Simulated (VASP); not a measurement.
# Nb3Sn (Pm-3n) in VASP: single point with PBEsol

Aim: the single point of Nb3Sn with PBEsol.

Program: VASP 6.6.1. These are calculated values, not measurements. Logs are shortened: lines on timing, memory, paths and dates and some standing lists are left out, and cuts for length are marked.

## (1) The cell of the first run

It takes space group Pm-3n (No. 223, cubic). Conventional cell: a = 5.259 Å, b = 5.259 Å, c = 5.259 Å, α = 90.00°, β = 90.00°, γ = 90.00°. Nb (site symmetry -4m2) has 10 Nb at 2.63 to 3.22 Å and 4 Sn at 2.94 Å within 3.5 Å. Within 3.9 Å of Sn (site symmetry m-3) lie 12 Nb at 2.94 Å.

## (2) Single point, PBEsol

INCAR reads:

```
SYSTEM = Nb3Sn
  PREC = Accurate
  ENCUT = 590
  EDIFF = 1E-6
  ISMEAR = 0
  SIGMA = 0.1
  LREAL = .FALSE.
  LASPH = .TRUE.
  NELM = 300
  ALGO = All
  ISIF = 2
  LWAVE = .FALSE.
  LCHARG = .TRUE.
  GGA = PS
  LVHAR = .TRUE.
  NBANDS = 63
  GGA_COMPAT = .FALSE.
  ISEARCH = 1
  KPAR = 4
```

KPOINTS reads:

```
regular mesh
0
G
  8 8 8
  0 0 0
```

POSCAR reads:

```
Nb3Sn
1.0
    5.2588497318      0.0000000000      0.0000000000
    0.0000000000      5.2588497318      0.0000000000
    0.0000000000      0.0000000000      5.2588497318
Nb Sn
6 2
Direct
    0.2500000000      0.0000000000      0.5000000000
    0.5000000000      0.7500000000      0.0000000000
    0.7500000000      0.0000000000      0.5000000000
    0.5000000000      0.2500000000      0.0000000000
    0.0000000000      0.5000000000      0.7500000000
    0.0000000000      0.5000000000      0.2500000000
    0.0000000000      0.0000000000      0.0000000000
    0.5000000000      0.5000000000      0.5000000000
```

Potentials or basis: VASP PAW PBE potentials, release 64 (Nb_sv, Sn_d).

Command:

```bash
$ cat potpaw_PBE.64/Nb_sv/POTCAR potpaw_PBE.64/Sn_d/POTCAR > POTCAR
$ mpirun -np 4 vasp_std > vasp.out
```

OUTCAR:

```text
SYSTEM = Nb3Sn
   PREC = Accurate
   ENCUT = 590
   EDIFF = 1E-6
   ISMEAR = 0
   LREAL = .FALSE.
   LASPH = .TRUE.
   NELM = 300
   ISIF = 2
   GGA = PS

 ion  position               nearest neighbor table
   1  0.250  0.000  0.500-   3 2.63   3 2.63   8 2.94   7 2.94   8 2.94   7 2.94
   2  0.500  0.750  0.000-   4 2.63   4 2.63   8 2.94   8 2.94   7 2.94   7 2.94
   3  0.750  0.000  0.500-   1 2.63   1 2.63   8 2.94   7 2.94   8 2.94   7 2.94
   4  0.500  0.250  0.000-   2 2.63   2 2.63   8 2.94   8 2.94   7 2.94   7 2.94
   5  0.000  0.500  0.750-   6 2.63   6 2.63   8 2.94   7 2.94   7 2.94   8 2.94
   6  0.000  0.500  0.250-   5 2.63   5 2.63   8 2.94   7 2.94   7 2.94   8 2.94
   7  0.000  0.000  0.000-   1 2.94   2 2.94   3 2.94   4 2.94   5 2.94   6 2.94   1 2.94   3 2.94
                             5 2.94   6 2.94   2 2.94   4 2.94
   8  0.500  0.500  0.500-   1 2.94   2 2.94   3 2.94   4 2.94   5 2.94   6 2.94   2 2.94   4 2.94
                             1 2.94   3 2.94   5 2.94   6 2.94

  LATTYP: Found a simple cubic cell.
 ALAT       =     5.2588497318

  Lattice vectors:

 A1 = (   5.2588497318,   0.0000000000,   0.0000000000)
 A2 = (   0.0000000000,   5.2588497318,   0.0000000000)
 A3 = (   0.0000000000,   0.0000000000,   5.2588497318)

Analysis of symmetry for initial positions (statically):
=====================================================================
 Subroutine PRICEL returns:
 Original cell was already a primitive cell.

 Routine SETGRP: Setting up the symmetry group for a
 simple cubic supercell.

 Subroutine GETGRP returns: Found 48 space group operations
 (whereof 24 operations were pure point group operations)
 out of a pool of 48 trial point group operations.

The static configuration has the point symmetry T_h .
 The point group associated with its full space group is O_h .

Analysis of symmetry for dynamics (positions and initial velocities):
=====================================================================
 Subroutine PRICEL returns:
 Original cell was already a primitive cell.

 Routine SETGRP: Setting up the symmetry group for a
 simple cubic supercell.

 Subroutine GETGRP returns: Found 48 space group operations
 (whereof 24 operations were pure point group operations)
 out of a pool of 48 trial point group operations.

The dynamic configuration has the point symmetry T_h .
 The point group associated with its full space group is O_h .

 Subroutine INISYM returns: Found 48 space group operations
 (whereof 24 operations are pure point group operations),
[... 115 lines left out ...]
   ISYM   =      2    0-nonsym 1-usesym 2-fastsym
   POTIM  = 0.5000    time-step for ionic-motion
   TEBEG  =    0.0;   TEEND  =   0.0 temperature during run
   PSTRESS=    0.0 pullay stress
   NELECT =     106.0000    total number of electrons
   NUPDOWN=      -1.0000    fix difference up-down
   EMIN   =  10.00;   EMAX   =-10.00  energy-range for DOS
   EFERMI =   0.00;   METHOD = LEGACY
   ISMEAR =     0;   SIGMA  =   0.10  broadening in eV -4-tet -1-fermi 0-gaus
   EFERMI_NEDOS =   21; number of points for ismear=-14 and -15
   IALGO  =     58    algorithm
   IMIX   =      4    mixing-type and parameters
     AMIX     =   0.40;   BMIX     =  1.00
     AMIX_MAG =   1.60;   BMIX_MAG =  1.00
  volume/ion in A,a.u.               =      18.18       122.68
  Fermi-wavevector in a.u.,A,eV,Ry     =   1.473282  2.784100 29.532279  2.170561
  Thomas-Fermi vector in A             =   2.588194
   LORBIT       =      0    0 simple, 1 ext, 2 COOP (PROOUT), +10 PAW based schemes
   GGA     = PS    functional components
   LHFCALC =     F    Hartree Fock is set to
   AEXX    =    0.0000 exact exchange contribution
   IVDW    =     0    specifies the selected vdW correction
   LEPSILON=     F    determine dielectric tensor
   LRPA    =     F    only Hartree local field effects (RPA)
 non-spin polarized calculation
 Gauss-broadening in eV      SIGMA  =   0.10
  energy-cutoff  :      590.00
  volume of cell :      145.44
 maximum number of plane-waves:      4761
 NGX is ok and might be reduce to    42

 number of electron     106.0000020 magnetization

 Free energy of the ion-electron system (eV)
  ---------------------------------------------------
  ext. energy  EPLUGINS =         0.00000000
  ---------------------------------------------------
  free energy    TOTEN  =       -75.96813370 eV

  energy without entropy =      -75.89491162  energy(sigma->0) =      -75.93152266

 E-fermi :  11.4897     XC(G=0): -12.5666

 val. band max:       11.4878837126   @ k =   0.3750   0.1250   0.0000
 cond. band min:      11.4902495796   @ k =   0.1250   0.1250   0.0000
 fundamental gap:      0.0023658670
 Fermi energy:        11.4896790654

 k-point     1 :       0.0000    0.0000    0.0000
  band No.  band energies     occupation
      1     -42.9568      2.00000
      2     -42.8785      2.00000
      3     -42.8785      2.00000
      4     -42.6435      2.00000
      5     -42.6435      2.00000
      6     -42.6435      2.00000
[... 1573 lines left out ...]
     62      14.1834      0.00000
     63      14.3801      0.00000

 [... further k-points ...]

------------------------ aborting loop because EDIFF is reached ----------------------------------------

  FORCE on cell =-STRESS in cart. coord.  units (eV):
  Direction    XX          YY          ZZ          XY          YZ          ZX
  --------------------------------------------------------------------------------------
  -------------------------------------------------------------------------------------
  Total       -0.1792998     -0.1792998     -0.1792998     -0.0000000     -0.0000000     -0.0000000
  in kB       -1.9752318     -1.9752318     -1.9752318     -0.0000000     -0.0000000     -0.0000000
  external PRESSURE =      -1.9752318 kB  Pullay stress =       0.0000000 kB

 VOLUME and BASIS-vectors are now :
 -----------------------------------------------------------------------------
  energy-cutoff  :      590.00
  volume of cell :      145.44
      direct lattice vectors                 reciprocal lattice vectors
     5.258849732  0.000000000  0.000000000     0.190155652  0.000000000  0.000000000
     0.000000000  5.258849732  0.000000000     0.000000000  0.190155652  0.000000000
     0.000000000  0.000000000  5.258849732     0.000000000  0.000000000  0.190155652

 POSITION                                       TOTAL-FORCE (eV/Angst)
 -----------------------------------------------------------------------------------
      1.31471      0.00000      2.62942        -0.000000     -0.000000      0.000000
      2.62942      3.94414      0.00000         0.000000     -0.000000     -0.000000
      3.94414      0.00000      2.62942         0.000000      0.000000     -0.000000
      2.62942      1.31471      0.00000         0.000000      0.000000     -0.000000
      0.00000      2.62942      3.94414        -0.000000      0.000000     -0.000000
      0.00000      2.62942      1.31471         0.000000     -0.000000      0.000000
      0.00000      0.00000      0.00000         0.000000     -0.000000      0.000000
      2.62942      2.62942      2.62942         0.000000     -0.000000      0.000000
 -----------------------------------------------------------------------------------
    total drift:                                0.000000     -0.000000     -0.000000

  FREE ENERGIE OF THE ION-ELECTRON SYSTEM (eV)
  ---------------------------------------------------
  free  energy   TOTEN  =       -75.9681337000 eV

  energy  without entropy=      -75.8949109681  energy(sigma->0) =      -75.93152233
```

OSZICAR:

```text
N       E                     dE             d eps       ncg     rms           ort
DAV:   1     0.195939868612E+04    0.19594E+04   -0.56045E+04  2205   0.255E+03
DAV:   2     0.240669427531E+03   -0.17187E+04   -0.16826E+04  2205   0.889E+02
DAV:   3    -0.405822212569E+02   -0.28125E+03   -0.27164E+03  2205   0.307E+02
DAV:   4    -0.762322273302E+02   -0.35650E+02   -0.34617E+02  2205   0.928E+01
DAV:   5    -0.792326219107E+02   -0.30004E+01   -0.29565E+01  2205   0.234E+01
SDA:   6    -0.719735514832E+02    0.72591E+01   -0.29565E+01  2205   0.195E+02   0.000E+00
CGA:   7    -0.748956367063E+02   -0.29221E+01   -0.29191E+01  2205   0.220E+01  -0.177E-01
CGA:   8    -0.756471639056E+02   -0.75153E+00   -0.75319E+00  2205   0.773E+00  -0.109E-01
CGA:   9    -0.758177795821E+02   -0.17062E+00   -0.17063E+00  2205   0.232E+00  -0.378E-03
CGA:  10    -0.758873593312E+02   -0.69580E-01   -0.69626E-01  2205   0.117E+00  -0.489E-03
CGA:  11    -0.759297072534E+02   -0.42348E-01   -0.42430E-01  2205   0.617E-01  -0.572E-03
CGA:  12    -0.759488833399E+02   -0.19176E-01   -0.19190E-01  2205   0.279E-01  -0.172E-03
[... 16 lines left out ...]
CGA:  29    -0.759681327756E+02   -0.12411E-05   -0.12975E-05  2205   0.263E-05  -0.359E-06
CGA:  30    -0.759681337000E+02   -0.92437E-06   -0.93488E-06  2205   0.236E-05  -0.162E-06
   1 F= -.75968134E+02 E0= -.75931522E+02  d E =-.732227E-01
```

Wall time 1.7 min (4 MPI ranks of Intel Xeon 6975P-C (Granite Rapids), shared host); peak memory 0.76 GiB.

What came out:

* Free energy: -75.9681 eV
* Pressure: -0.2 GPa
* Band gap on the k mesh: zero (bands 53 and 54 overlap by 0.58 eV)

Levels at points of the mesh, in eV from the Fermi level:
| k point | band 49 | band 50 | band 51 | band 52 | band 53 | band 54 | band 55 | band 56 | band 57 | band 58 |
| --- | --- | --- | --- | --- | --- | --- | --- | --- | --- | --- |
| (0.00, 0.00, 0.00) | -1.41 | -0.55 | -0.55 | -0.55 | -0.06 | -0.06 | 2.43 | 2.43 | 2.44 | 2.58 |
| (0.50, 0.00, 0.00) | -1.04 | -1.04 | -0.86 | -0.86 | -0.36 | -0.36 | 1.57 | 1.57 | 2.23 | 2.28 |
| (0.50, 0.50, 0.00) | 0.11 | 0.11 | 0.16 | 0.16 | 0.22 | 0.59 | 0.66 | 0.66 | 0.78 | 0.91 |
| (0.50, 0.50, 0.50) | 0.03 | 0.03 | 0.03 | 0.03 | 0.15 | 0.15 | 0.15 | 0.15 | 0.15 | 0.15 |

Caveat: the PAW data sets were made with another functional, which shifts forces and pressure a little; spin-orbit coupling is left out, which moves the levels of the heavy elements.
